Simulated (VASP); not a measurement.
# CuSi16Ni16 (a cell with a defect) in VASP: single point with PBE

Aim: the single point of CuSi16Ni16 (a cell with a defect) with PBE.

All numbers are computed with VASP 6.6.1; they aren't measurements. Logs are shortened: lines on timing, memory, paths and dates and some standing lists are left out, and cuts for length are marked.

### 1 The cell of the first run

The cell holds a defect, 33 atoms: a = 8.324 Å, b = 8.324 Å, c = 8.324 Å, α = 103.76°, β = 131.83°, γ = 95.47°.

### 2 Single point, PBE

INCAR

```
  PREC = Accurate
  ENCUT = 520
  EDIFF = 1E-7
  ISMEAR = 1
  SIGMA = 0.1
  LREAL = Auto
  LASPH = T
  NELM = 60
  ALGO = Normal
  ISIF = 2
  LWAVE = F
  LCHARG = F
  GGA = PE
  NBANDS = 140
```

KPOINTS

```
regular mesh
0
Gamma
  3 2 3
```

POSCAR

```
CuSi16Ni16
1.0
   -5.1384089300      3.3970617500      5.5985038700
    5.1384089300     -3.3970617500      5.5985038700
    5.1384089300      3.3970617500     -5.5985038700
Si Ni Cu
16 16 1
Direct
    0.1675883704      0.2063562252      0.7898442814
    0.1522362187      0.7097572837      0.2503965330
    0.6666419806      0.2065685244      0.2886509377
    0.7093450000      0.7100144678      0.8071496561
    0.3334707195      0.2971694139      0.2141151021
    0.3182629551      0.8097544241      0.7424050710
    0.8302494221      0.2922899104      0.7128938177
    0.8344740505      0.7959755004      0.2116885418
    0.3356189975      0.1160041398      0.5426856804
    0.3349858569      0.6201429584      0.0344910663
    0.8235387583      0.1158939620      0.0306879703
    0.8363595284      0.6199906926      0.5356955033
    0.1481734826      0.3511890018      0.4530251047
    0.1716703483      0.8861158241      0.9645248275
    0.6667250760      0.3812695906      0.9644078708
    0.6679110845      0.8866496846      0.4694549728
    0.4680797545      0.1010924435      0.8831848414
    0.4791833899      0.5999501849      0.3713639471
    0.9624876956      0.0934104426      0.3808702936
    0.9728227581      0.5930124059      0.8703514972
    0.0242873978      0.3970966764      0.1125917539
    0.0228968558      0.9063566533      0.6151058295
    0.5348034831      0.3970819126      0.6230632460
    0.5419278263      0.9066422910      0.1344254510
    0.0293143613      0.4077202863      0.6291452588
    0.0398787389      0.9264137856      0.1370261513
    0.5311071036      0.4095293700      0.1288578082
    0.5309384312      0.9112416504      0.6299530821
    0.4665030393      0.0905243411      0.3700945811
    0.4759792939      0.5886390658      0.8816201831
    0.9704879234      0.0905693761      0.8744631621
    0.9567993131      0.5886937947      0.3623957743
    0.3309854333      0.6085581468      0.5276008444
```

Potentials or basis: VASP PAW PBE potentials, release 64 (Si, Ni, Cu).

Started as:

```bash
> cat potpaw_PBE.64/Si/POTCAR potpaw_PBE.64/Ni/POTCAR potpaw_PBE.64/Cu/POTCAR > POTCAR
> mpirun -np 1 vasp_std > vasp.out
```

OUTCAR:

```text
PREC = Accurate
   ENCUT = 520
   EDIFF = 1E-7
   ISMEAR = 1
   LREAL = Auto
   LASPH = T
   NELM = 60
   ISIF = 2
   GGA = PE

 ion  position               nearest neighbor table
   1  0.168  0.206  0.790-  22 2.27  25 2.30  27 2.31  31 2.38  17 2.40  19 2.41   5 2.64   7 2.65

   2  0.152  0.710  0.250-  33 2.20  26 2.23  20 2.27  21 2.38  28 2.43  18 2.55  32 2.59   8 2.64
                             4 3.01  10 3.05   9 3.14
   3  0.667  0.207  0.289-  24 2.27  25 2.31  27 2.31  29 2.38  17 2.40  19 2.41   5 2.64   7 2.65
                            12 3.15
   4  0.709  0.710  0.807-  33 2.20  26 2.23  20 2.27  23 2.38  28 2.43  18 2.55  30 2.59   8 2.64
                             2 3.01  12 3.05  11 3.13
   5  0.333  0.297  0.214-  18 2.30  29 2.32  31 2.32  27 2.38  23 2.42  21 2.42   3 2.64   1 2.64
                            14 3.14
   6  0.318  0.810  0.742-  33 2.21  17 2.22  22 2.26  24 2.26  30 2.43  32 2.43  28 2.65  14 2.81
                            10 3.14  12 3.14
   7  0.830  0.292  0.713-  20 2.28  31 2.31  29 2.31  21 2.37  23 2.37  25 2.39   1 2.65   3 2.65
                            16 3.09
   8  0.834  0.796  0.212-  19 2.26  32 2.29  30 2.29  24 2.41  22 2.41  26 2.42   2 2.64   4 2.64
[... 37 lines left out ...]
  27  0.531  0.410  0.129-  15 2.27   3 2.31   1 2.31   5 2.38  10 2.42  12 2.42  18 2.56  17 2.62
                            32 2.64  30 2.65
  28  0.531  0.911  0.630-  16 2.25   9 2.37  11 2.37   4 2.43   2 2.43  33 2.48   6 2.65  17 2.69
                            29 2.71  31 2.71  18 2.73
  29  0.467  0.091  0.370-   9 2.30   7 2.31   5 2.32   3 2.38  16 2.39  14 2.40  23 2.62  26 2.62
                            24 2.64  28 2.71
  30  0.476  0.589  0.882-  10 2.23   8 2.29  15 2.37  33 2.39   6 2.43   4 2.59  13 2.59  27 2.65
                            24 2.70  23 2.71  25 2.74
  31  0.970  0.091  0.874-  11 2.30   7 2.31   5 2.32   1 2.38  16 2.39  14 2.40  21 2.61  26 2.62
                            22 2.65  28 2.71
  32  0.957  0.589  0.362-  12 2.23   8 2.29  15 2.37  33 2.39   6 2.43   2 2.59  13 2.59  27 2.64
                            22 2.69  21 2.71  25 2.75
  33  0.331  0.609  0.528-  13 2.19   4 2.20   2 2.20   6 2.21  18 2.31  30 2.39  32 2.39  21 2.46
                            23 2.46  28 2.48

  LATTYP: Found a body centered orthorhombic cell.
 ALAT       =     6.7941235000
 B/A-ratio  =     1.5126039231
 C/A-ratio  =     1.6480430095

  Lattice vectors:

 A1 = (   5.1384089300,   3.3970617500,   5.5985038700)
 A2 = (  -5.1384089300,  -3.3970617500,   5.5985038700)
 A3 = (   5.1384089300,  -3.3970617500,  -5.5985038700)

Analysis of symmetry for initial positions (statically):
=====================================================================
[... 202 lines left out ...]
   TEBEG  =    0.0;   TEEND  =   0.0 temperature during run
   PSTRESS=    0.0 pullay stress
   NELECT =     235.0000    total number of electrons
   NUPDOWN=      -1.0000    fix difference up-down
   EMIN   =  10.00;   EMAX   =-10.00  energy-range for DOS
   EFERMI =   0.00;   METHOD = LEGACY
   ISMEAR =     1;   SIGMA  =   0.10  broadening in eV -4-tet -1-fermi 0-gaus
   EFERMI_NEDOS =   21; number of points for ismear=-14 and -15
   IALGO  =     38    algorithm
   IMIX   =      4    mixing-type and parameters
     AMIX     =   0.40;   BMIX     =  1.00
     AMIX_MAG =   1.60;   BMIX_MAG =  1.00
  volume/ion in A,a.u.               =      11.85        79.94
  Fermi-wavevector in a.u.,A,eV,Ry     =   1.381686  2.611008 25.974295  1.909057
  Thomas-Fermi vector in A             =   2.506447
   LORBIT       =      0    0 simple, 1 ext, 2 COOP (PROOUT), +10 PAW based schemes
   GGA     = PE    functional components
   LHFCALC =     F    Hartree Fock is set to
   AEXX    =    0.0000 exact exchange contribution
   IVDW    =     0    specifies the selected vdW correction
   LEPSILON=     F    determine dielectric tensor
   LRPA    =     F    only Hartree local field effects (RPA)
 non-spin polarized calculation
 Methfessel and Paxton  Order N= 1 SIGMA  =   0.10
  energy-cutoff  :      520.00
  volume of cell :      390.90
 maximum number of plane-waves:     10544
 NGX is ok and might be reduce to    64
   NGX = 31   NGY = 31   NGZ = 31

 number of electron     234.9999996 magnetization

 Free energy of the ion-electron system (eV)
  ---------------------------------------------------
  ext. energy  EPLUGINS =         0.00000000
  ---------------------------------------------------
  free energy    TOTEN  =      -191.93692900 eV

  energy without entropy =     -191.92985660  energy(sigma->0) =     -191.93457153

 E-fermi :  10.8222     XC(G=0): -12.3320

 val. band max:       10.8196391144   @ k =   0.3333   0.0000  -0.0000
 cond. band min:      10.8231579436   @ k =   0.0000   0.0000   0.3333
 fundamental gap:      0.0035188292
 Fermi energy:        10.8222259705

 k-point     1 :       0.0000    0.0000    0.0000
  band No.  band energies     occupation
      1      -2.4499      2.00000
      2      -0.6213      2.00000
      3      -0.4711      2.00000
      4       0.5151      2.00000
      5       0.7945      2.00000
      6       1.0040      2.00000
[... 1309 lines left out ...]
    128      12.8584      0.00000
    129      12.9869      0.00000
 [bands above 129 left out]

------------------------ aborting loop because EDIFF is reached ----------------------------------------

  FORCE on cell =-STRESS in cart. coord.  units (eV):
  Direction    XX          YY          ZZ          XY          YZ          ZX
  --------------------------------------------------------------------------------------
  -------------------------------------------------------------------------------------
  Total       18.3336735     16.9087773     14.5821434     -0.5653784     -0.3022224     -0.8503703
  in kB       75.1442920     69.3040648     59.7678823     -2.3173182     -1.2387201     -3.4854159
  external PRESSURE =      68.0720797 kB  Pullay stress =       0.0000000 kB

 VOLUME and BASIS-vectors are now :
 -----------------------------------------------------------------------------
  energy-cutoff  :      520.00
  volume of cell :      390.90
      direct lattice vectors                 reciprocal lattice vectors
    -5.138408930  3.397061750  5.598503870     0.000000000  0.147186020  0.089309575
     5.138408930 -3.397061750  5.598503870     0.097306385  0.000000000  0.089309575
     5.138408930  3.397061750 -5.598503870     0.097306385  0.147186020  0.000000000

 POSITION                                       TOTAL-FORCE (eV/Angst)
 -----------------------------------------------------------------------------------
      4.25775      2.55145     -2.32842         0.004010     -0.002710      0.001989
      4.15141     -1.04332      3.42403        -0.002994     -0.000980      0.001758
     -0.88084      2.54346      3.27266         0.002514      0.002606      0.002138
      4.15091      2.73966      3.42746        -0.004584     -0.001502      0.001178
      0.91368      0.85068      2.33192        -0.001871     -0.001105      0.000129
      6.34026      0.85237      2.15885         0.004338      0.000778     -0.005638
[... 25 lines left out ...]
     -0.02934      2.48156      6.62358        -0.019565      0.003092      0.011483
      4.13731      0.84936      2.30626        -0.015933      0.001398     -0.003388
 -----------------------------------------------------------------------------------
    total drift:                                0.001560     -0.001377     -0.009074

  FREE ENERGIE OF THE ION-ELECTRON SYSTEM (eV)
  ---------------------------------------------------
  free  energy   TOTEN  =      -191.9369290001 eV

  energy  without entropy=     -191.9298565978  energy(sigma->0) =     -191.93457153
```

OSZICAR:

```text
N       E                     dE             d eps       ncg     rms          rms(c)
DAV:   1     0.197085693636E+04    0.19709E+04   -0.97116E+04  2800   0.202E+03
DAV:   2     0.708315059694E+02   -0.19000E+04   -0.18373E+04  2800   0.472E+02
DAV:   3    -0.197297782534E+03   -0.26813E+03   -0.24568E+03  2804   0.194E+02
DAV:   4    -0.220459177970E+03   -0.23161E+02   -0.22385E+02  3952   0.564E+01
[... 17 lines left out ...]
DAV:  22    -0.191936929939E+03    0.66744E-05   -0.24867E-05  4360   0.876E-02    0.125E-02
DAV:  23    -0.191936929806E+03    0.13310E-06   -0.10398E-05  4624   0.335E-02    0.982E-03
DAV:  24    -0.191936929108E+03    0.69779E-06   -0.35702E-06  3552   0.234E-02    0.318E-03
DAV:  25    -0.191936929047E+03    0.60980E-07   -0.10324E-06  3728   0.117E-02    0.277E-03
DAV:  26    -0.191936929000E+03    0.47319E-07   -0.39439E-07  2336   0.834E-03
   1 F= -.19193693E+03 E0= -.19193457E+03  d E =-.707240E-02
```

stdout:

```text
POSCAR found type information on POSCAR SiNiCu
 POSCAR found :  3 types and      33 ions
 scaLAPACK will be used
 LDA part: xc-table for (Slater+PW92), standard interpolation
 -----------------------------------------------------------------------------
|                                                                             |
|           W    W    AA    RRRRR   N    N  II  N    N   GGGG   !!!           |
|           W    W   A  A   R    R  NN   N  II  NN   N  G    G  !!!           |
|           W    W  A    A  R    R  N N  N  II  N N  N  G       !!!           |
|           W WW W  AAAAAA  RRRRR   N  N N  II  N  N N  G  GGG   !            |
|           WW  WW  A    A  R   R   N   NN  II  N   NN  G    G                |
|           W    W  A    A  R    R  N    N  II  N    N   GGGG   !!!           |
|                                                                             |
|     Your reciprocal lattice and k-lattice belong to different lattice       |
|     classes:                                                                |
|                                                                             |
|        The reciprocal lattice is face-centered orthorhombic,                |
|        whereas your k-lattice is triclinic.                                 |
|                                                                             |
|     Results are often still useful ...                                      |
|                                                                             |
 -----------------------------------------------------------------------------

 POSCAR, INCAR and KPOINTS ok, starting setup
 FFT: planning ... GRIDC
 FFT: planning ... GRID_SOFT
 FFT: planning ... GRID
 WAVECAR not read
 entering main loop
```

It took 38 min on 1 thread of Intel Xeon Platinum 8175M at 2.50GHz (Skylake/Cascade Lake), shared host; peak memory 0.77 GiB.

What came out:

| Item | Value |
| --- | --- |
| Free energy | -191.9369 eV |
| Pressure | 6.8 GPa |
| Largest force | 0.025 eV/Å |
| Band gap on the k mesh | zero (an odd number of electrons rules out a gap without spin polarisation) |

Forces on the atoms (eV/Å):
```
Si   0.004 -0.003  0.002
Si  -0.003 -0.001  0.002
Si   0.003  0.003  0.002
Si  -0.005 -0.002  0.001
Si  -0.002 -0.001  0.000
Si   0.004  0.001 -0.006
Si   0.000  0.003  0.003
Si   0.010  0.002 -0.001
Si   0.007  0.001  0.000
Si   0.006 -0.005 -0.006
Si   0.007  0.008  0.000
Si   0.007  0.001 -0.007
Si  -0.016 -0.003 -0.008
Si  -0.005  0.001  0.002
Si  -0.004 -0.004  0.000
Si  -0.005  0.001  0.008
Ni   0.016 -0.005 -0.002
Ni   0.015  0.000  0.001
Ni  -0.001 -0.003 -0.019
Ni  -0.007 -0.001  0.007
Ni  -0.003  0.006  0.003
Ni  -0.008 -0.009  0.003
Ni  -0.003  0.001  0.000
Ni  -0.008  0.012  0.002
Ni   0.024 -0.001  0.003
Ni   0.020  0.001  0.014
Ni   0.015  0.001  0.002
Ni   0.013  0.000 -0.020
Ni  -0.012 -0.001 -0.002
Ni  -0.020 -0.005  0.012
Ni  -0.012  0.000 -0.004
Ni  -0.020  0.003  0.011
Cu  -0.016  0.001 -0.003
```

Caveat: the k points lie up to 0.41 Å⁻¹ apart, too coarse for converged energies and pressures of a metal; an odd number of electrons without spin polarisation forces a metal; a magnetic or distorted state may lie lower.
